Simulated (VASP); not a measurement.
# Mn (Im-3m) in VASP: further runs

Mn is run at these levels: LDA, revPBE, RPBE; tasks: single point.

Everything below comes from runs of VASP 6.6.1. Logs are shortened: lines on timing, memory, paths and dates and some standing lists are left out, and cuts for length are marked.

## (1) The cell of the first run

Symmetry: Im-3m, No. 229, cubic system. The conventional cell has a = 3.081 Å, b = 3.081 Å, c = 3.081 Å, α = 90.00°, β = 90.00°, γ = 90.00°. Within 3.5 Å of Mn (site symmetry m-3m) lie 14 Mn at 2.67 to 3.08 Å.

This isn't the form of Mn at room conditions, which is a 58-atom cubic cell.

## (2) Single point, LDA, collinear spin, ferromagnetic start

Contents of INCAR:

```
PREC = Accurate ; ENCUT = 500
EDIFF = 1E-6 ; ISMEAR = -1
SIGMA = 0.1 ; LREAL = False
LASPH = True ; NELM = 200
ALGO = Normal ; ISIF = 2
LWAVE = False ; LCHARG = False
ISPIN = 2 ; MAGMOM = 2.8
LORBIT = 11 ; LMAXMIX = 4
NBANDS = 16 ; GGA_COMPAT = False
```

Contents of KPOINTS:

```
Automatic mesh
0
Gamma
  10 10 10
```

Contents of POSCAR:

```
Mn
1.0
   -1.5405000000      1.5405000000      1.5405000000
    1.5405000000     -1.5405000000      1.5405000000
    1.5405000000      1.5405000000     -1.5405000000
Mn
1
Direct
    0.0000000000      0.0000000000      0.0000000000
```

Potentials or basis: VASP PAW LDA potentials, release 64 (Mn_pv).

Run with:

```
cat potpaw_LDA.64/Mn_pv/POTCAR > POTCAR
mpirun -np 1 vasp_std > vasp.out
```

OUTCAR:

```text
PREC = Accurate
   ENCUT = 500
   EDIFF = 1E-6
   ISMEAR = -1
   LREAL = False
   LASPH = True
   NELM = 200
   ISIF = 2
   ISPIN = 2
   LORBIT = 11

 ion  position               nearest neighbor table
   1  0.000  0.000  0.000-

  LATTYP: Found a body centered cubic cell.
 ALAT       =     3.0810000000

  Lattice vectors:

 A1 = (  -1.5405000000,   1.5405000000,   1.5405000000)
 A2 = (   1.5405000000,  -1.5405000000,   1.5405000000)
 A3 = (   1.5405000000,   1.5405000000,  -1.5405000000)

Analysis of symmetry for initial positions (statically):
=====================================================================
 Subroutine PRICEL returns:
 Original cell was already a primitive cell.

 Routine SETGRP: Setting up the symmetry group for a
 body centered cubic supercell.

 Subroutine GETGRP returns: Found 48 space group operations
 (whereof 48 operations were pure point group operations)
 out of a pool of 48 trial point group operations.

The static configuration has the point symmetry O_h .

Analysis of symmetry for dynamics (positions and initial velocities):
=====================================================================
 Subroutine PRICEL returns:
 Original cell was already a primitive cell.

 Routine SETGRP: Setting up the symmetry group for a
 body centered cubic supercell.

 Subroutine GETGRP returns: Found 48 space group operations
 (whereof 48 operations were pure point group operations)
 out of a pool of 48 trial point group operations.

The dynamic configuration has the point symmetry O_h .

Analysis of structural, dynamic, and magnetic symmetry:
=====================================================================
 Subroutine PRICEL returns:
 Original cell was already a primitive cell.

 Routine SETGRP: Setting up the symmetry group for a
 body centered cubic supercell.

 Subroutine GETGRP returns: Found 48 space group operations
 (whereof 48 operations were pure point group operations)
 out of a pool of 48 trial point group operations.

The overall configuration has the point symmetry O_h .

 Subroutine INISYM returns: Found 48 space group operations
 (whereof 48 operations are pure point group operations),
 and found     1 'primitive' translations

----------------------------------------------------------------------------------------

                                     Primitive cell

  volume of cell :      14.6233

  direct lattice vectors                    reciprocal lattice vectors
    -1.540500000  1.540500000  1.540500000     0.000000000  0.324569945  0.324569945
     1.540500000 -1.540500000  1.540500000     0.324569945  0.000000000  0.324569945
[... 101 lines left out ...]
   IMIX   =      4    mixing-type and parameters
     AMIX     =   0.40;   BMIX     =  1.00
     AMIX_MAG =   1.60;   BMIX_MAG =  1.00
  volume/ion in A,a.u.               =      14.62        98.68
  Fermi-wavevector in a.u.,A,eV,Ry     =   1.574131  2.974677 33.713725  2.477889
  Thomas-Fermi vector in A             =   2.675311
   LORBIT       =     11    0 simple, 1 ext, 2 COOP (PROOUT), +10 PAW based schemes
   GGA     = CA    functional components
   LHFCALC =     F    Hartree Fock is set to
   AEXX    =    0.0000 exact exchange contribution
   IVDW    =     0    specifies the selected vdW correction
   LEPSILON=     F    determine dielectric tensor
   LRPA    =     F    only Hartree local field effects (RPA)
 spin polarized calculation
  energy-cutoff  :      500.00
  volume of cell :       14.62
 maximum number of plane-waves:       384
   NGX =  9   NGY =  9   NGZ =  9

 number of electron      12.9999990 magnetization       1.2573840

 Free energy of the ion-electron system (eV)
  ---------------------------------------------------
  ext. energy  EPLUGINS =         0.00000000
  ---------------------------------------------------
  free energy    TOTEN  =        -9.11278959 eV

  energy without entropy =       -9.02247789  energy(sigma->0) =       -9.06763374

 E-fermi :   6.4980     XC(G=0): -12.5702

 val. band max:        6.4966604999   @ k =   0.1000   0.1000   0.1000
 cond. band min:       6.5022056023   @ k =  -0.1000   0.1000   0.1000
 fundamental gap:      0.0055451024
 Fermi energy:         6.4979826042

 spin component 1

 k-point     1 :       0.0000    0.0000    0.0000
  band No.  band energies     occupation
      1     -41.3662      1.00000
      2     -41.3662      1.00000
      3     -41.3662      1.00000
      4      -0.4936      1.00000
      5       5.2635      1.00000
      6       5.2635      1.00000
[... 435 lines left out ...]
      5       4.8472      1.00000
      6       5.0242      1.00000
[... 8 lines left out ...]
     15      31.7430      0.00000
     16      35.6823      0.00000

 [... further k-points ...]

 spin component 2

 k-point     1 :       0.0000    0.0000    0.0000
  band No.  band energies     occupation
      1     -40.0889      1.00000
      2     -40.0889      1.00000
      3     -40.0889      1.00000
      4      -0.2672      1.00000
      5       6.2398      0.92969
      6       6.2398      0.92969
[... 435 lines left out ...]
      5       5.7725      0.99929
      6       5.9237      0.99681
[... 8 lines left out ...]
     15      32.0904      0.00000
     16      37.6478      0.00000

 [... further k-points ...]

------------------------ aborting loop because EDIFF is reached ----------------------------------------

  FORCE on cell =-STRESS in cart. coord.  units (eV):
  Direction    XX          YY          ZZ          XY          YZ          ZX
  --------------------------------------------------------------------------------------
  -------------------------------------------------------------------------------------
  Total       -4.3240633     -4.3240633     -4.3240633     -0.0000000      0.0000000      0.0000000
  in kB     -473.7590583   -473.7590583   -473.7590583     -0.0000000      0.0000000      0.0000000
  external PRESSURE =    -473.7590583 kB  Pullay stress =       0.0000000 kB

 VOLUME and BASIS-vectors are now :
 -----------------------------------------------------------------------------
  energy-cutoff  :      500.00
  volume of cell :       14.62
      direct lattice vectors                 reciprocal lattice vectors
    -1.540500000  1.540500000  1.540500000     0.000000000  0.324569945  0.324569945
     1.540500000 -1.540500000  1.540500000     0.324569945  0.000000000  0.324569945
     1.540500000  1.540500000 -1.540500000     0.324569945  0.324569945  0.000000000

 POSITION                                       TOTAL-FORCE (eV/Angst)
 -----------------------------------------------------------------------------------
      0.00000      0.00000      0.00000         0.000000      0.000000      0.000000
 -----------------------------------------------------------------------------------
    total drift:                                0.000000     -0.000000      0.000000

  FREE ENERGIE OF THE ION-ELECTRON SYSTEM (eV)
  ---------------------------------------------------
  free  energy   TOTEN  =        -9.1127895904 eV

  energy  without entropy=       -9.0224778915  energy(sigma->0) =       -9.06763374

 total charge

# of ion       s       p       d       tot
------------------------------------------
    1        0.324   6.232   4.990  11.546

 magnetization (x)

# of ion       s       p       d       tot
------------------------------------------
    1       -0.005  -0.009   1.263   1.249
```

OSZICAR:

```text
N       E                     dE             d eps       ncg     rms          rms(c)
DAV:   1     0.874882228017E+02    0.87488E+02   -0.70277E+03  3008   0.954E+02
DAV:   2    -0.833582726854E+01   -0.95824E+02   -0.91182E+02  3280   0.263E+02
DAV:   3    -0.104798234835E+02   -0.21440E+01   -0.21381E+01  3624   0.423E+01
DAV:   4    -0.104916358944E+02   -0.11812E-01   -0.11812E-01  3688   0.312E+00
DAV:   5    -0.104917613120E+02   -0.12542E-03   -0.12542E-03  3752   0.308E-01    0.125E+01
DAV:   6    -0.926876898164E+01    0.12230E+01   -0.38504E+00  3920   0.337E+01    0.535E+00
DAV:   7    -0.912496938217E+01    0.14380E+00   -0.43626E-01  3744   0.979E+00    0.211E+00
DAV:   8    -0.911872887388E+01    0.62405E-02   -0.74752E-03  3784   0.779E-01    0.610E-01
DAV:   9    -0.911295212004E+01    0.57768E-02   -0.14453E-03  4144   0.482E-01    0.257E-01
DAV:  10    -0.911275262788E+01    0.19949E-03   -0.73306E-04  3424   0.381E-01    0.731E-02
DAV:  11    -0.911278654912E+01   -0.33921E-04   -0.16157E-05  3808   0.519E-02    0.217E-02
DAV:  12    -0.911278883459E+01   -0.22855E-05   -0.26823E-06  3704   0.172E-02    0.111E-02
DAV:  13    -0.911278959035E+01   -0.75576E-06   -0.82230E-07  2592   0.102E-02
   1 F= -.91127896E+01 E0= -.90676337E+01  d E =-.903117E-01  mag=     1.2569
```

stdout:

```text
POSCAR found type information on POSCAR Mn
 POSCAR found :  1 types and       1 ions
 scaLAPACK will be used
 LDA part: xc-table for (Slater(with rela. corr.)+CA(PZ))
 , standard interpolation
 POSCAR, INCAR and KPOINTS ok, starting setup
 FFT: planning ... GRIDC
 FFT: planning ... GRID_SOFT
 FFT: planning ... GRID
 WAVECAR not read
 entering main loop
```

It took 14 s on 1 thread of AMD EPYC 7R13 (Zen 3), shared host; peak memory 0.1 GiB.

What came out:

* Free energy: -9.1128 eV
* Pressure: -47.4 GPa
* Net moment: 1.26 μB per cell
* Site moments: Mn +1.25 μB
* Valence electrons inside the program's atomic spheres: Mn 11.55

Caveat: the cell stands under tension.

## (3) Single point, revPBE, collinear spin, ferromagnetic start

Contents of INCAR:

```
SYSTEM = Mn
PREC = Accurate
ENCUT = 500
EDIFF = 1E-6
ISMEAR = -1
SIGMA = 0.1
LREAL = .False.
LASPH = .True.
NELM = 200
ALGO = Normal
ISIF = 2
LWAVE = .False.
LCHARG = .True.
ISPIN = 2
MAGMOM = 2.8
LORBIT = 11
LMAXMIX = 4
GGA = RE
LELF = .True.
LVHAR = .True.
NBANDS = 16
GGA_COMPAT = .False.
```

Contents of KPOINTS:

```
regular mesh
0
Gamma
  10 10 10
  0 0 0
```

POSCAR is that of step 2.

Potentials or basis: VASP PAW PBE potentials, release 64 (Mn_pv).

Run with:

```
cat potpaw_PBE.64/Mn_pv/POTCAR > POTCAR
mpirun -np 1 vasp_std > vasp.out
```

Run time: 30 s. Hardware: 1 thread of AMD EPYC 7R13 (Zen 3), shared host; peak memory 0.11 GiB.

The run converged. Its results:

```yaml
Free_energy: -8.0589 eV
Pressure: -6.7 GPa
Net_moment: 3.05 μB per cell
Site_moments: Mn +2.99 μB
Valence_electrons_inside_the_program's_atomic_spheres: Mn 11.55
```

Levels at points of the mesh, in eV from the Fermi level:
Spin up:
```tsv
k point	band 5	band 6	band 7	band 8	band 9	band 10	band 11	band 12
(0.00, 0.00, 0.00)	-1.86	-1.86	-1.86	-0.67	-0.67	20.98	20.98	20.98
(0.50, 0.00, 0.00)	-2.75	-0.69	-0.52	0.23	0.36	5.82	15.43	16.51
(0.50, 0.50, 0.50)	-3.78	0.14	0.14	0.14	8.01	8.01	8.01	13.47
```
Spin down:
| k point | band 3 | band 4 | band 5 | band 6 | band 7 | band 8 |
| --- | --- | --- | --- | --- | --- | --- |
| (0.00, 0.00, 0.00) | -45.64 | -6.90 | 0.92 | 0.92 | 0.92 | 2.43 |
| (0.50, 0.00, 0.00) | -45.64 | -2.30 | -0.22 | 0.65 | 2.37 | 2.66 |
| (0.50, 0.50, 0.50) | -45.86 | -1.67 | -1.67 | 3.20 | 3.20 | 3.20 |

Caveat: the cell stands under tension; the PAW data sets were made with another functional, which shifts forces and pressure a little.

## (4) Single point, RPBE, collinear spin, ferromagnetic start

Contents of INCAR:

```
PREC = Accurate ; ENCUT = 500
EDIFF = 1E-6 ; ISMEAR = -1
SIGMA = 0.1 ; LREAL = False
LASPH = True ; NELM = 200
ALGO = Normal ; ISIF = 2
LWAVE = False ; LCHARG = False
ISPIN = 2 ; MAGMOM = 2.8
LORBIT = 11 ; LMAXMIX = 4
GGA = RP ; NBANDS = 16
GGA_COMPAT = False
```

Contents of KPOINTS:

```
Automatic mesh
0
Gamma
  10 10 10
```

POSCAR is that of step 3.

Potentials or basis: VASP PAW PBE potentials, release 64 (Mn_pv).

Run with:

```
cat potpaw_PBE.64/Mn_pv/POTCAR > POTCAR
mpirun -np 1 vasp_std > vasp.out
```

OUTCAR:

```text
PREC = Accurate
   ENCUT = 500
   EDIFF = 1E-6
   ISMEAR = -1
   LREAL = False
   LASPH = True
   NELM = 200
   ISIF = 2
   ISPIN = 2
   LORBIT = 11
   GGA = RP

 ion  position               nearest neighbor table
   1  0.000  0.000  0.000-

  LATTYP: Found a body centered cubic cell.
 ALAT       =     3.0810000000

  Lattice vectors:

 A1 = (  -1.5405000000,   1.5405000000,   1.5405000000)
 A2 = (   1.5405000000,  -1.5405000000,   1.5405000000)
 A3 = (   1.5405000000,   1.5405000000,  -1.5405000000)

Analysis of symmetry for initial positions (statically):
=====================================================================
 Subroutine PRICEL returns:
 Original cell was already a primitive cell.

 Routine SETGRP: Setting up the symmetry group for a
 body centered cubic supercell.

 Subroutine GETGRP returns: Found 48 space group operations
 (whereof 48 operations were pure point group operations)
 out of a pool of 48 trial point group operations.

The static configuration has the point symmetry O_h .

Analysis of symmetry for dynamics (positions and initial velocities):
[... 634 lines left out ...]

 [... further k-points ...]

 spin component 2

 k-point     1 :       0.0000    0.0000    0.0000
  band No.  band energies     occupation
      1     -38.3960      1.00000
      2     -38.3960      1.00000
      3     -38.3960      1.00000
      4       0.2694      1.00000
      5       8.1881      0.00005
      6       8.1881      0.00005
[... 435 lines left out ...]
      5       7.5092      0.04234
      6       7.6142      0.01523
[... 8 lines left out ...]
     15      32.8196      0.00000
     16      40.5662      0.00000

 [... further k-points ...]

------------------------ aborting loop because EDIFF is reached ----------------------------------------

  FORCE on cell =-STRESS in cart. coord.  units (eV):
  Direction    XX          YY          ZZ          XY          YZ          ZX
  --------------------------------------------------------------------------------------
  -------------------------------------------------------------------------------------
  Total       -0.3113118     -0.3113118     -0.3113118      0.0000000     -0.0000000      0.0000000
  in kB      -34.1083770    -34.1083770    -34.1083770      0.0000000     -0.0000000      0.0000000
  external PRESSURE =     -34.1083770 kB  Pullay stress =       0.0000000 kB

 VOLUME and BASIS-vectors are now :
 -----------------------------------------------------------------------------
  energy-cutoff  :      500.00
  volume of cell :       14.62
      direct lattice vectors                 reciprocal lattice vectors
    -1.540500000  1.540500000  1.540500000     0.000000000  0.324569945  0.324569945
     1.540500000 -1.540500000  1.540500000     0.324569945  0.000000000  0.324569945
     1.540500000  1.540500000 -1.540500000     0.324569945  0.324569945  0.000000000

 POSITION                                       TOTAL-FORCE (eV/Angst)
 -----------------------------------------------------------------------------------
      0.00000      0.00000      0.00000         0.000000     -0.000000     -0.000000
 -----------------------------------------------------------------------------------
    total drift:                               -0.000000     -0.000000      0.000000

  FREE ENERGIE OF THE ION-ELECTRON SYSTEM (eV)
  ---------------------------------------------------
  free  energy   TOTEN  =        -7.9853634700 eV

  energy  without entropy=       -7.9139868948  energy(sigma->0) =       -7.94967518

 total charge

# of ion       s       p       d       tot
------------------------------------------
    1        0.328   6.234   4.987  11.549

 magnetization (x)

# of ion       s       p       d       tot
------------------------------------------
    1       -0.008   0.000   3.096   3.089
```

Run time: 30 s. Hardware: 1 thread of AMD EPYC 7R13 (Zen 3), shared host; peak memory 0.11 GiB.

Results:

```
Free energy                                           : -7.9854 eV
Pressure                                              : -3.4 GPa
Net moment                                            : 3.16 μB per cell
Site moments                                          : Mn +3.09 μB
Valence electrons inside the program's atomic spheres : Mn 11.55
```

Caveat: the cell stands under tension; the PAW data sets were made with another functional, which shifts forces and pressure a little.

## (5) Summary

```tsv
level	potentials or basis	gap on the mesh (eV)	pressure (GPa)	moment (μB)
LDA	VASP PAW LDA potentials, release 64 (Mn_pv)	none	-47.4	1.26
revPBE	VASP PAW PBE potentials, release 64 (Mn_pv)	none	-6.7	3.05
RPBE	VASP PAW PBE potentials, release 64 (Mn_pv)	none	-3.4	3.16
```

Alike in all rows: task single point; spin collinear, ferromagnetic start; cell as given; k mesh 10 × 10 × 10; cutoff (eV) 500; smearing fermi-dirac 0.1 eV.

Caveats: the cell stands under tension; the PAW data sets were made with another functional, which shifts forces and pressure a little (at least some runs).

Total energies depend on the potentials used, so only differences within one code and one set of settings carry meaning.

The gap in the log of VASP goes by the Fermi energy; the results here count the filled bands.